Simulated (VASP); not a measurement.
# MnZn3 (Pm-3m) in VASP: relaxation of cell and atoms with LDA

Aim: the relaxation of cell and atoms of MnZn3 with LDA.

Program: VASP 6.6.1. These are calculated values, not measurements. Logs are shortened: lines on timing, memory, paths and dates and some standing lists are left out, and cuts for length are marked.

## 1. The cell of the first run

Symmetry: Pm-3m, No. 221, cubic system. Conventional cell: a = 3.911 Å, b = 3.911 Å, c = 3.911 Å, α = 90.00°, β = 90.00°, γ = 90.00°. Mn (site symmetry m-3m) has 12 Zn at 2.77 Å within 3.6 Å. Within 3.6 Å of Zn (site symmetry 4/mmm) lie 4 Mn at 2.77 Å and 8 Zn at 2.77 Å.

## 2. Relaxation of cell and atoms, LDA, collinear spin, ferromagnetic start

Input file INCAR:

```
SYSTEM = MnZn3
PREC = Accurate ; ENCUT = 600
EDIFF = 1E-6 ; ISMEAR = -1
SIGMA = 0.05 ; LREAL = .FALSE.
LASPH = .TRUE. ; NELM = 150
ALGO = Normal ; ISIF = 3
LWAVE = .FALSE. ; LCHARG = .FALSE.
ISPIN = 2 ; MAGMOM = 4 0 0 0
LORBIT = 11 ; LMAXMIX = 4
IBRION = 2 ; NSW = 100
EDIFFG = -0.005
```

Input file KPOINTS:

```
Automatic mesh
0
G
  9 9 9
  0 0 0
```

Input file POSCAR:

```
MnZn3
1.0
    3.9107952988      0.0000000000      0.0000000000
    0.0000000000      3.9107952988      0.0000000000
    0.0000000000      0.0000000000      3.9107952988
Mn Zn
1 3
Direct
    0.0000000000      0.0000000000      0.0000000000
    0.0000000000      0.5000000000      0.5000000000
    0.5000000000      0.0000000000      0.5000000000
    0.5000000000      0.5000000000      0.0000000000
```

Potentials or basis: VASP PAW LDA potentials, release 64 (Mn_pv, Zn).

Started as:

```
> cat potpaw_LDA.64/Mn_pv/POTCAR potpaw_LDA.64/Zn/POTCAR > POTCAR
> mpirun -np 1 vasp_std > vasp.out
```

OUTCAR:

```text
SYSTEM = MnZn3
   PREC = Accurate
   ENCUT = 600
   EDIFF = 1E-6
   ISMEAR = -1
   LREAL = .FALSE.
   LASPH = .TRUE.
   NELM = 150
   ISIF = 3
   ISPIN = 2
   LORBIT = 11
   IBRION = 2
   NSW = 100
   EDIFFG = -0.005

 ion  position               nearest neighbor table
   1  0.000  0.000  0.000-   2 2.77   3 2.77   4 2.77   2 2.77   3 2.77   2 2.77   4 2.77   2 2.77
                             3 2.77   4 2.77   3 2.77   4 2.77
   2  0.000  0.500  0.500-   1 2.77   3 2.77   4 2.77   1 2.77   4 2.77   1 2.77   3 2.77   1 2.77
                             3 2.77   4 2.77   4 2.77   3 2.77
   3  0.500  0.000  0.500-   1 2.77   2 2.77   4 2.77   1 2.77   4 2.77   2 2.77   4 2.77   4 2.77
                             1 2.77   2 2.77   1 2.77   2 2.77
   4  0.500  0.500  0.000-   1 2.77   2 2.77   3 2.77   2 2.77   3 2.77   1 2.77   3 2.77   3 2.77
                             1 2.77   2 2.77   2 2.77   1 2.77

  LATTYP: Found a simple cubic cell.
 ALAT       =     3.9107952988

  Lattice vectors:

 A1 = (   3.9107952988,   0.0000000000,   0.0000000000)
 A2 = (   0.0000000000,   3.9107952988,   0.0000000000)
 A3 = (   0.0000000000,   0.0000000000,   3.9107952988)

Analysis of symmetry for initial positions (statically):
=====================================================================
 Subroutine PRICEL returns:
 Original cell was already a primitive cell.

 Routine SETGRP: Setting up the symmetry group for a
 simple cubic supercell.

 Subroutine GETGRP returns: Found 48 space group operations
 (whereof 48 operations were pure point group operations)
 out of a pool of 48 trial point group operations.

The static configuration has the point symmetry O_h .

Analysis of symmetry for dynamics (positions and initial velocities):
=====================================================================
 Subroutine PRICEL returns:
 Original cell was already a primitive cell.

 Routine SETGRP: Setting up the symmetry group for a
 simple cubic supercell.

 Subroutine GETGRP returns: Found 48 space group operations
 (whereof 48 operations were pure point group operations)
 out of a pool of 48 trial point group operations.

The dynamic configuration has the point symmetry O_h .

Analysis of structural, dynamic, and magnetic symmetry:
=====================================================================
 Subroutine PRICEL returns:
 Original cell was already a primitive cell.

 Routine SETGRP: Setting up the symmetry group for a
 simple cubic supercell.

 Subroutine GETGRP returns: Found 48 space group operations
 (whereof 48 operations were pure point group operations)
 out of a pool of 48 trial point group operations.

The overall configuration has the point symmetry O_h .

 Subroutine INISYM returns: Found 48 space group operations
 (whereof 48 operations are pure point group operations),
 and found     1 'primitive' translations

----------------------------------------------------------------------------------------

                                     Primitive cell

  volume of cell :      59.8130

  direct lattice vectors                    reciprocal lattice vectors
     3.910795299  0.000000000  0.000000000     0.255702466  0.000000000  0.000000000
     0.000000000  3.910795299  0.000000000     0.000000000  0.255702466  0.000000000
     0.000000000  0.000000000  3.910795299     0.000000000  0.000000000  0.255702466

  length of vectors
     3.910795299  3.910795299  3.910795299     0.255702466  0.255702466  0.255702466

  position of ions in fractional coordinates (direct lattice)
     0.000000000  0.000000000  0.000000000
     0.000000000  0.500000000  0.500000000
     0.500000000  0.000000000  0.500000000
     0.500000000  0.500000000  0.000000000

  ion indices of the primitive-cell ions
   primitive index   ion index
                 1           1
                 2           2
                 3           3
                 4           4

----------------------------------------------------------------------------------------

 KPOINTS: Automatic mesh

Automatic generation of k-mesh.
 Grid dimensions read from file:
 generate k-points for:    9    9    9

 Generating k-lattice:

  Cartesian coordinates                     Fractional coordinates (reciprocal lattice)
     0.028411385  0.000000000  0.000000000     0.111111111  0.000000000  0.000000000
     0.000000000  0.028411385  0.000000000     0.000000000  0.111111111  0.000000000
     0.000000000  0.000000000  0.028411385     0.000000000  0.000000000  0.111111111

  Length of vectors
     0.028411385  0.028411385  0.028411385

  Shift w.r.t. Gamma in fractional coordinates (k-lattice)
     0.000000000  0.000000000  0.000000000

 Subroutine IBZKPT returns following result:
 ===========================================

 Found     35 irreducible k-points:

 Following reciprocal coordinates:
            Coordinates               Weight
  0.000000  0.000000  0.000000      1.000000
  0.111111  0.000000  0.000000      6.000000
  0.222222  0.000000  0.000000      6.000000
  0.333333  0.000000  0.000000      6.000000
  0.444444  0.000000  0.000000      6.000000
  0.111111  0.111111  0.000000     12.000000
[... 16 lines left out ...]
  0.333333  0.333333  0.111111     24.000000
  0.444444  0.333333  0.111111     48.000000
 [... further k-points ...]
   k-points           NKPTS =     35   k-points in BZ     NKDIM =     35   number of bands    NBANDS=     31
   number of dos      NEDOS =    301   number of ions     NIONS =      4
   total plane-waves  NPLWV =  32768
   dimension x,y,z NGX =    32 NGY =   32 NGZ =   32
   dimension x,y,z NGXF=    64 NGYF=   64 NGZF=   64
   ions per type =               1   3
   NGX,Y,Z   is equivalent  to a cutoff of  13.60, 13.60, 13.60 a.u.
   NGXF,Y,Z  is equivalent  to a cutoff of  27.21, 27.21, 27.21 a.u.
 SYSTEM =  MnZn3
   PREC   = accura    normal or accurate (medium, high low for compatibility)
   ISTART =      0    job   : 0-new  1-cont  2-samecut
   ICHARG =      2    charge: 1-file 2-atom 10-const
   ISPIN  =      2    spin polarized calculation?
   LNONCOLLINEAR =      F non collinear calculations
   LSORBIT =      F    spin-orbit coupling
   LASPH  =      T    aspherical Exc in radial PAW
   ENCUT  =  600.0 eV  44.10 Ry    6.64 a.u.   7.81  7.81  7.81*2*pi/ulx,y,z
   NELM   =    150;   NELMIN=  2; NELMDL= -5     # of ELM steps
   EDIFF  = 0.1E-05   stopping-criterion for ELM
   LREAL  =      F    real-space projection
   EDIFFG = -.5E-02   stopping-criterion for IOM
   NSW    =    100    number of steps for IOM
   IBRION =      2    ionic relax: 0-MD 1-quasi-New 2-CG
   NFREE  =      1    steps in history (QN), initial steepest desc. (CG)
   ISIF   =      3    stress and relaxation
   ISYM   =      2    0-nonsym 1-usesym 2-fastsym
   POTIM  = 0.5000    time-step for ionic-motion
   TEBEG  =    0.0;   TEEND  =   0.0 temperature during run
   PSTRESS=    0.0 pullay stress
   NELECT =      49.0000    total number of electrons
   NUPDOWN=      -1.0000    fix difference up-down
   EMIN   =  10.00;   EMAX   =-10.00  energy-range for DOS
   EFERMI =   0.00;   METHOD = LEGACY
   ISMEAR =    -1;   SIGMA  =   0.05  broadening in eV -4-tet -1-fermi 0-gaus
   EFERMI_NEDOS =   21; number of points for ismear=-14 and -15
   IALGO  =     38    algorithm
   IMIX   =      4    mixing-type and parameters
     AMIX     =   0.40;   BMIX     =  1.00
     AMIX_MAG =   1.60;   BMIX_MAG =  1.00
  volume/ion in A,a.u.               =      14.95       100.91
  Fermi-wavevector in a.u.,A,eV,Ry     =   1.531822  2.894725 31.925800  2.346480
  Thomas-Fermi vector in A             =   2.639114
   LORBIT       =     11    0 simple, 1 ext, 2 COOP (PROOUT), +10 PAW based schemes
   GGA     = CA    functional components
   LHFCALC =     F    Hartree Fock is set to
   AEXX    =    0.0000 exact exchange contribution
   IVDW    =     0    specifies the selected vdW correction
   LEPSILON=     F    determine dielectric tensor
   LRPA    =     F    only Hartree local field effects (RPA)
 conjugate gradient relaxation of ions
 spin polarized calculation
  energy-cutoff  :      600.00
  volume of cell :       59.81
 maximum number of plane-waves:      2016
 NGX is ok and might be reduce to    32

--------------------------------------- Ionic step        1  -------------------------------------------

 number of electron      48.9999969 magnetization       2.6123991

 Free energy of the ion-electron system (eV)
  ---------------------------------------------------
  ext. energy  EPLUGINS =         0.00000000
  ---------------------------------------------------
  free energy    TOTEN  =       -15.06430301 eV

  energy without entropy =      -15.04643842  energy(sigma->0) =      -15.05537072

 E-fermi :   3.6067     XC(G=0): -12.0840

 val. band max:        3.5748329141   @ k =   0.4444   0.3333   0.0000
 cond. band min:       3.6241020381   @ k =   0.4444   0.4444   0.1111
 fundamental gap:      0.0492691240
 Fermi energy:         3.6067151371

 spin component 1

 k-point     1 :       0.0000    0.0000    0.0000
  band No.  band energies     occupation
      1     -44.9512      1.00000
      2     -44.9512      1.00000
      3     -44.9512      1.00000
      4      -5.9287      1.00000
      5      -4.3430      1.00000
      6      -4.1326      1.00000
[... 1778 lines left out ...]
  energy  without entropy=      -15.7013530343  energy(sigma->0) =      -15.71002170

--------------------------------------- Ionic step        5  -------------------------------------------

 number of electron      48.9999945 magnetization      -1.6099991

 Free energy of the ion-electron system (eV)
  ---------------------------------------------------
  ext. energy  EPLUGINS =         0.00000000
  ---------------------------------------------------
  free energy    TOTEN  =       -15.71891080 eV

  energy without entropy =      -15.70149602  energy(sigma->0) =      -15.71020341

 E-fermi :   5.2267     XC(G=0): -13.1935

 val. band max:        5.2208056838   @ k =   0.1111   0.1111   0.0000
 cond. band min:       5.2419975499   @ k =   0.4444   0.3333   0.2222
 fundamental gap:      0.0211918661
 Fermi energy:         5.2266773650

 spin component 1

 k-point     1 :       0.0000    0.0000    0.0000
  band No.  band energies     occupation
      1     -41.0302      1.00000
      2     -41.0302      1.00000
      3     -41.0302      1.00000
      4      -5.7229      1.00000
      5      -3.5522      1.00000
      6      -3.2365      1.00000
[... 1658 lines left out ...]
  FREE ENERGIE OF THE ION-ELECTRON SYSTEM (eV)
  ---------------------------------------------------
  free  energy   TOTEN  =       -15.7189108034 eV

  energy  without entropy=      -15.7014960246  energy(sigma->0) =      -15.71020341

 reached required accuracy - stopping structural energy minimisation

 total charge

# of ion       s       p       d       tot
------------------------------------------
    1        0.278   6.253   5.242  11.773
    2        0.643   0.623   9.737  11.002
    3        0.643   0.623   9.737  11.002
    4        0.643   0.623   9.737  11.002
--------------------------------------------------
tot          2.207   8.121  34.452  44.779

 magnetization (x)

# of ion       s       p       d       tot
------------------------------------------
    1       -0.013  -0.000  -1.770  -1.782
    2        0.020   0.033  -0.000   0.052
    3        0.020   0.033  -0.000   0.052
    4        0.020   0.033  -0.000   0.052
--------------------------------------------------
tot          0.046   0.098  -1.771  -1.627
```

Wall time 9.9 min (1 thread of Intel Xeon 8259CL, shared host); peak memory 0.25 GiB.

Results:

```yaml
Free_energy: -15.7189 eV
Relaxed_volume: 12.26 Å³/atom
Relaxed_cell: a = 3.660 Å, b = 3.660 Å, c = 3.660 Å, α = 90.00°, β = 90.00°, γ = 90.00°
Space_group_after_relaxing_to_0.1_Å: Pm-3m (No. 221)
Energy_gained_by_relaxing: 163.7 meV/atom
Ionic_steps: 5
Pressure_after_relaxing: 0.0 GPa
Net_moment: -1.61 μB per cell
Site_moments: Mn -1.78; Zn +0.05 μB
Valence_electrons_inside_the_program's_atomic_spheres: Mn 11.77; Zn 11.00
```

Step by step:
```csv
step,energy change (eV),largest force (eV/Å),pressure (GPa),volume (Å³)
1,0.0000,0.0000,-15.99,59.81
2,-0.6409,0.0000,3.72,47.80
3,-0.6546,0.0000,-0.19,49.06
4,-0.6544,0.0000,0.35,48.85
5,-0.6546,0.0000,0.02,49.04
```

Final structure:
```
CELL_PARAMETERS angstrom
3.66027 0.00000 0.00000
0.00000 3.66027 0.00000
0.00000 0.00000 3.66027
ATOMIC_POSITIONS crystal
Mn 0.00000 0.00000 0.00000
Zn 0.00000 0.50000 0.50000
Zn 0.50000 0.00000 0.50000
Zn 0.50000 0.50000 0.00000
```

Levels at points of the mesh, in eV from the Fermi level:
Spin up:
| k point | band 20 | band 21 | band 22 | band 23 | band 24 | band 25 | band 26 | band 27 | band 28 | band 29 |
| --- | --- | --- | --- | --- | --- | --- | --- | --- | --- | --- |
| (0.00, 0.00, 0.00) | -0.90 | -0.90 | -0.26 | -0.26 | -0.26 | 0.61 | 0.61 | 0.61 | 5.63 | 5.63 |
Spin down:
| k point | band 22 | band 23 | band 24 | band 25 | band 26 | band 27 | band 28 | band 29 |
| --- | --- | --- | --- | --- | --- | --- | --- | --- |
| (0.00, 0.00, 0.00) | -0.66 | -0.66 | -0.66 | -0.27 | -0.27 | -0.27 | 4.98 | 4.98 |

Caveat: the volume moved by over 15 % at a fixed basis, so the end points are rough. Zero-point motion and thermal expansion aren't in these numbers.
